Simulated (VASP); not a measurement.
# PbS (Fm-3m) in VASP: single point with PBE

Aim: the single point of PbS with PBE.

Program: VASP 6.6.1. These are calculated values, not measurements. Logs are shortened: lines on timing, memory, paths and dates and some standing lists are left out, and cuts for length are marked.

### Step 1. The cell of the first run

Symmetry: Fm-3m, No. 225, cubic system. Conventional cell: a = 5.931 Å, b = 5.931 Å, c = 5.931 Å, α = 90.00°, β = 90.00°, γ = 90.00°. Within 3.9 Å of Pb (site symmetry m-3m) lie 6 S at 2.97 Å. Within 3.9 Å of S (site symmetry m-3m) lie 6 Pb at 2.97 Å.

### Step 2. Single point, PBE

POSCAR

```
PbS
1.0
    0.0000000000      2.9657500000      2.9657500000
    2.9657500000      0.0000000000      2.9657500000
    2.9657500000      2.9657500000      0.0000000000
Pb S
1 1
Direct
    0.0000000000      0.0000000000      0.0000000000
    0.5000000000      0.5000000000      0.5000000000
```

INCAR.step1

```
SYSTEM = PbS
ALGO     = Normal         ! electronic algorithm
EDIFF    = 1E-6           ! SCF threshold, eV
ENCUT    = 400            ! plane-wave cutoff, eV
GGA      = PE             ! functional
GGA_COMPAT= .FALSE.      
ISIF     = 2              ! what is computed and relaxed
ISMEAR   = 0              ! smearing method
LASPH    = .TRUE.         ! aspherical terms in the spheres
LCHARG   = .TRUE.         ! write CHGCAR
LORBIT   = 11             ! projections on sites
LREAL    = .FALSE.        ! projectors in reciprocal space
LWAVE    = .FALSE.        ! write WAVECAR
NBANDS   = 17             ! bands
NEDOS    = 2001           ! points of the DOS
NELM     = 120            ! most SCF steps
PREC     = Accurate       ! precision mode
SIGMA    = 0.01           ! smearing width, eV
```

KPOINTS.step1

```
k-points
0
G
  8 8 8
  0 0 0
```

INCAR.step2

```
SYSTEM = PbS
ALGO     = Normal         ! electronic algorithm
EDIFF    = 1E-6           ! SCF threshold, eV
ENCUT    = 400            ! plane-wave cutoff, eV
GGA      = PE             ! functional
GGA_COMPAT= .FALSE.      
ICHARG   = 11             ! starting density
ISIF     = 2              ! what is computed and relaxed
ISMEAR   = -5             ! smearing method
LASPH    = .TRUE.         ! aspherical terms in the spheres
LCHARG   = .FALSE.        ! write CHGCAR
LORBIT   = 10             ! projections on sites
LREAL    = .FALSE.        ! projectors in reciprocal space
LWAVE    = .FALSE.        ! write WAVECAR
NEDOS    = 1001           ! points of the DOS
NELM     = 120            ! most SCF steps
PREC     = Accurate       ! precision mode
SIGMA    = 0.01           ! smearing width, eV
```

KPOINTS.step2

```
k-points
0
G
  12 12 12
  0 0 0
```

Potentials or basis: VASP PAW PBE potentials, release 64 (Pb_d, S).

The run is started by

```bash
cat potpaw_PBE.64/Pb_d/POTCAR potpaw_PBE.64/S/POTCAR > POTCAR
cp INCAR.step1 INCAR
cp KPOINTS.step1 KPOINTS
mpirun -np 1 vasp_std > vasp.out
cp INCAR.step2 INCAR
cp KPOINTS.step2 KPOINTS
mpirun -np 1 vasp_std > vasp.out
```

OUTCAR:

```text
SYSTEM = PbS
   EDIFF = 1E-6
   ENCUT = 400
   GGA = PE
   ICHARG = 11
   ISIF = 2
   ISMEAR = -5
   LASPH = .TRUE.
   LORBIT = 10
   LREAL = .FALSE.
   NELM = 120
   PREC = Accurate

 ion  position               nearest neighbor table
   1  0.000  0.000  0.000-   2 2.97   2 2.97   2 2.97   2 2.97   2 2.97   2 2.97
   2  0.500  0.500  0.500-   1 2.97   1 2.97   1 2.97   1 2.97   1 2.97   1 2.97

  LATTYP: Found a face centered cubic cell.
 ALAT       =     5.9315000000

  Lattice vectors:

 A1 = (   0.0000000000,   2.9657500000,   2.9657500000)
 A2 = (   2.9657500000,   0.0000000000,   2.9657500000)
 A3 = (   2.9657500000,   2.9657500000,   0.0000000000)

Analysis of symmetry for initial positions (statically):
=====================================================================
 Subroutine PRICEL returns:
 Original cell was already a primitive cell.

 Routine SETGRP: Setting up the symmetry group for a
 face centered cubic supercell.

 Subroutine GETGRP returns: Found 48 space group operations
 (whereof 48 operations were pure point group operations)
 out of a pool of 48 trial point group operations.

The static configuration has the point symmetry O_h .

Analysis of symmetry for dynamics (positions and initial velocities):
=====================================================================
 Subroutine PRICEL returns:
 Original cell was already a primitive cell.

 Routine SETGRP: Setting up the symmetry group for a
 face centered cubic supercell.

 Subroutine GETGRP returns: Found 48 space group operations
 (whereof 48 operations were pure point group operations)
 out of a pool of 48 trial point group operations.

The dynamic configuration has the point symmetry O_h .

 Subroutine INISYM returns: Found 48 space group operations
 (whereof 48 operations are pure point group operations),
 and found     1 'primitive' translations

----------------------------------------------------------------------------------------

                                     Primitive cell

  volume of cell :      52.1715

  direct lattice vectors                    reciprocal lattice vectors
     0.000000000  2.965750000  2.965750000    -0.168591419  0.168591419  0.168591419
     2.965750000  0.000000000  2.965750000     0.168591419 -0.168591419  0.168591419
     2.965750000  2.965750000  0.000000000     0.168591419  0.168591419 -0.168591419

  length of vectors
     4.194203873  4.194203873  4.194203873     0.292008903  0.292008903  0.292008903

  position of ions in fractional coordinates (direct lattice)
     0.000000000  0.000000000  0.000000000
     0.500000000  0.500000000  0.500000000

  ion indices of the primitive-cell ions
   primitive index   ion index
                 1           1
                 2           2

----------------------------------------------------------------------------------------

 KPOINTS: k-points

Automatic generation of k-mesh.
 Grid dimensions read from file:
 generate k-points for:   12   12   12

 Generating k-lattice:

  Cartesian coordinates                     Fractional coordinates (reciprocal lattice)
    -0.014049285  0.014049285  0.014049285     0.083333333  0.000000000  0.000000000
     0.014049285 -0.014049285  0.014049285     0.000000000  0.083333333  0.000000000
     0.014049285  0.014049285 -0.014049285     0.000000000  0.000000000  0.083333333

  Length of vectors
     0.024334075  0.024334075  0.024334075

  Shift w.r.t. Gamma in fractional coordinates (k-lattice)
     0.000000000  0.000000000  0.000000000

 TETIRR: Found    247 inequivalent tetrahedra from    10368

 Subroutine IBZKPT returns following result:
 ===========================================

 Found     72 irreducible k-points:

 Following reciprocal coordinates:
            Coordinates               Weight
  0.000000  0.000000  0.000000      1.000000
  0.083333  0.000000  0.000000      8.000000
  0.166667  0.000000  0.000000      8.000000
  0.250000  0.000000  0.000000      8.000000
  0.333333  0.000000  0.000000      8.000000
  0.416667  0.000000  0.000000      8.000000
[... 16 lines left out ...]
  0.500000  0.166667  0.000000     24.000000
 -0.416667  0.166667  0.000000     24.000000
 [... further k-points ...]
   k-points           NKPTS =     72   k-points in BZ     NKDIM =     72   number of bands    NBANDS=     14
   number of dos      NEDOS =   1001   number of ions     NIONS =      2
   total plane-waves  NPLWV =  21952
   dimension x,y,z NGX =    28 NGY =   28 NGZ =   28
   dimension x,y,z NGXF=    56 NGYF=   56 NGZF=   56
   ions per type =               1   1
   NGX,Y,Z   is equivalent  to a cutoff of  11.10, 11.10, 11.10 a.u.
   NGXF,Y,Z  is equivalent  to a cutoff of  22.20, 22.20, 22.20 a.u.
 SYSTEM =  PbS
   PREC   = accura    normal or accurate (medium, high low for compatibility)
   ISTART =      0    job   : 0-new  1-cont  2-samecut
   ICHARG =     11    charge: 1-file 2-atom 10-const
   ISPIN  =      1    spin polarized calculation?
   LNONCOLLINEAR =      F non collinear calculations
   LSORBIT =      F    spin-orbit coupling
   LASPH  =      T    aspherical Exc in radial PAW
   ENCUT  =  400.0 eV  29.40 Ry    5.42 a.u.   6.84  6.84  6.84*2*pi/ulx,y,z
   NELM   =    120;   NELMIN=  2; NELMDL=  0     # of ELM steps
   EDIFF  = 0.1E-05   stopping-criterion for ELM
   LREAL  =      F    real-space projection
   EDIFFG = 0.1E-04   stopping-criterion for IOM
   NSW    =      0    number of steps for IOM
   IBRION =     -1    ionic relax: 0-MD 1-quasi-New 2-CG
   NFREE  =      0    steps in history (QN), initial steepest desc. (CG)
   ISIF   =      2    stress and relaxation
   ISYM   =      2    0-nonsym 1-usesym 2-fastsym
   POTIM  = 0.5000    time-step for ionic-motion
   TEBEG  =    0.0;   TEEND  =   0.0 temperature during run
   PSTRESS=    0.0 pullay stress
   NELECT =      20.0000    total number of electrons
   NUPDOWN=      -1.0000    fix difference up-down
   EMIN   =  10.00;   EMAX   =-10.00  energy-range for DOS
   EFERMI =   0.00;   METHOD = LEGACY
   ISMEAR =    -5;   SIGMA  =   0.01  broadening in eV -4-tet -1-fermi 0-gaus
   EFERMI_NEDOS =   21; number of points for ismear=-14 and -15
   IALGO  =     38    algorithm
   IMIX   =      4    mixing-type and parameters
     AMIX     =   0.40;   BMIX     =  1.00
     AMIX_MAG =   1.60;   BMIX_MAG =  1.00
  volume/ion in A,a.u.               =      26.09       176.04
  Fermi-wavevector in a.u.,A,eV,Ry     =   1.189251  2.247359 19.242973  1.414319
  Thomas-Fermi vector in A             =   2.325363
   LORBIT       =     10    0 simple, 1 ext, 2 COOP (PROOUT), +10 PAW based schemes
   GGA     = PE    functional components
   LHFCALC =     F    Hartree Fock is set to
   AEXX    =    0.0000 exact exchange contribution
   IVDW    =     0    specifies the selected vdW correction
   LEPSILON=     F    determine dielectric tensor
   LRPA    =     F    only Hartree local field effects (RPA)
 non-spin polarized calculation
 Fermi weights with tetrahedron method with Bloechl corrections
  energy-cutoff  :      400.00
  volume of cell :       52.17
 maximum number of plane-waves:       960

 number of electron      19.9999993 magnetization

 Free energy of the ion-electron system (eV)
  ---------------------------------------------------
  ext. energy  EPLUGINS =         0.00000000
  ---------------------------------------------------
  free energy    TOTEN  =        -8.75535089 eV

  energy without entropy =       -8.75535089  energy(sigma->0) =       -8.75535089

 E-fermi :   5.8442     XC(G=0):  -9.6825

 val. band max:        5.8232753377   @ k =   0.5000   0.0000   0.0000
 cond. band min:       6.1870672194   @ k =   0.5000   0.0000   0.0000
 fundamental gap:      0.3637918817
 Fermi energy:         5.8441880840

 k-point     1 :       0.0000    0.0000    0.0000
  band No.  band energies     occupation
      1     -10.9996      2.00000
      2     -10.9996      2.00000
      3     -10.9996      2.00000
      4     -10.9876      2.00000
      5     -10.9876      2.00000
      6      -7.7751      2.00000
      7      -0.2136      2.00000
      8       3.6495      2.00000
      9       3.6495      2.00000
     10       3.6495      2.00000
     11      11.0358      0.00000
     12      11.0358      0.00000
     13      11.0358      0.00000
     14      12.5531      0.00000

 k-point     2 :       0.0833    0.0000    0.0000
  band No.  band energies     occupation
      1     -10.9992      2.00000
      2     -10.9979      2.00000
      3     -10.9979      2.00000
      4     -10.9882      2.00000
      5     -10.9882      2.00000
      6      -7.7154      2.00000
      7      -0.4276      2.00000
      8       3.6682      2.00000
      9       3.6682      2.00000
     10       3.8128      2.00000
     11      10.3697      0.00000
     12      10.6326      0.00000
     13      10.6326      0.00000
     14      12.5450      0.00000

 k-point     3 :       0.1667    0.0000    0.0000
  band No.  band energies     occupation
      1     -10.9990      2.00000
      2     -10.9990      2.00000
      3     -10.9984      2.00000
      4     -10.9843      2.00000
      5     -10.9843      2.00000
      6      -7.5416      2.00000
      7      -0.9633      2.00000
      8       3.7232      2.00000
      9       3.7232      2.00000
     10       4.2004      2.00000
     11       9.2378      0.00000
     12       9.8405      0.00000
     13       9.8405      0.00000
     14      12.5025      0.00000
[... 324 lines left out ...]
 k-point    23 :       0.5000    0.1667    0.0000
  band No.  band energies     occupation
      1     -11.0463      2.00000
      2     -11.0045      2.00000
      3     -10.9926      2.00000
      4     -10.9649      2.00000
      5     -10.9495      2.00000
      6      -6.4389      2.00000
      7      -2.7110      2.00000
      8       2.8606      2.00000
      9       3.4678      2.00000
     10       4.4034      2.00000
     11       7.6117      0.00000
     12       8.7561      0.00000
     13       9.3211      0.00000
     14      13.1291      0.00000

 k-point    24 :      -0.4167    0.1667    0.0000
  band No.  band energies     occupation
      1     -11.0415      2.00000
      2     -11.0083      2.00000
      3     -10.9889      2.00000
      4     -10.9638      2.00000
      5     -10.9535      2.00000
      6      -6.4040      2.00000
      7      -2.7904      2.00000
      8       2.6311      2.00000
      9       3.7101      2.00000
     10       4.7363      2.00000
     11       7.2923      0.00000
     12       8.3481      0.00000
     13       9.5077      0.00000
     14      14.0345      0.00000

 [... further k-points ...]
[... 5 lines left out ...]
  --------------------------------------------------------------------------------------
  -------------------------------------------------------------------------------------
  Total        0.7084060      0.7084060      0.7084060     -0.0000000     -0.0000000      0.0000000
  in kB       21.7550060     21.7550060     21.7550060     -0.0000000     -0.0000000      0.0000000
  external PRESSURE =      21.7550060 kB  Pullay stress =       0.0000000 kB

 VOLUME and BASIS-vectors are now :
 -----------------------------------------------------------------------------
  energy-cutoff  :      400.00
  volume of cell :       52.17
      direct lattice vectors                 reciprocal lattice vectors
     0.000000000  2.965750000  2.965750000    -0.168591419  0.168591419  0.168591419
     2.965750000  0.000000000  2.965750000     0.168591419 -0.168591419  0.168591419
     2.965750000  2.965750000  0.000000000     0.168591419  0.168591419 -0.168591419

 POSITION                                       TOTAL-FORCE (eV/Angst)
 -----------------------------------------------------------------------------------
      0.00000      0.00000      0.00000         0.000000      0.000000      0.000000
      2.96575      2.96575      2.96575        -0.000000     -0.000000     -0.000000
 -----------------------------------------------------------------------------------
    total drift:                                0.000000      0.000000      0.000000

  FREE ENERGIE OF THE ION-ELECTRON SYSTEM (eV)
  ---------------------------------------------------
  free  energy   TOTEN  =        -8.7553508949 eV

  energy  without entropy=       -8.7553508949  energy(sigma->0) =       -8.75535089

 total charge

# of ion       s       p       d       tot
------------------------------------------
    1        1.489   0.505   9.846  11.840
    2        1.350   2.340   0.000   3.690
--------------------------------------------------
tot          2.839   2.845   9.846  15.530
```

Run time: 38 s. Hardware: 1 thread of Intel Xeon 8481C, shared host; peak memory 0.17 GiB.

What came out:

```
Valence electrons inside the program's atomic spheres : Pb 11.84; S 3.69
```

Levels at points of the mesh, in eV from the valence-band top:
| k point | band 7 | band 8 | band 9 | band 10 | band 11 | band 12 | band 13 | band 14 |
| --- | --- | --- | --- | --- | --- | --- | --- | --- |
| (0.00, 0.00, 0.00) | -6.04 | -2.17 | -2.17 | -2.17 | 5.21 | 5.21 | 5.21 | 6.73 |
| (0.50, 0.00, 0.00) | -8.85 | -1.78 | -1.78 | 0.00 | 0.36 | 1.96 | 1.96 | 8.66 |
| (0.50, 0.50, 0.00) | -7.20 | -5.20 | -3.44 | -3.44 | 3.86 | 5.58 | 5.68 | 5.68 |

Caveat: spin-orbit coupling is left out, which moves the levels of the heavy elements.
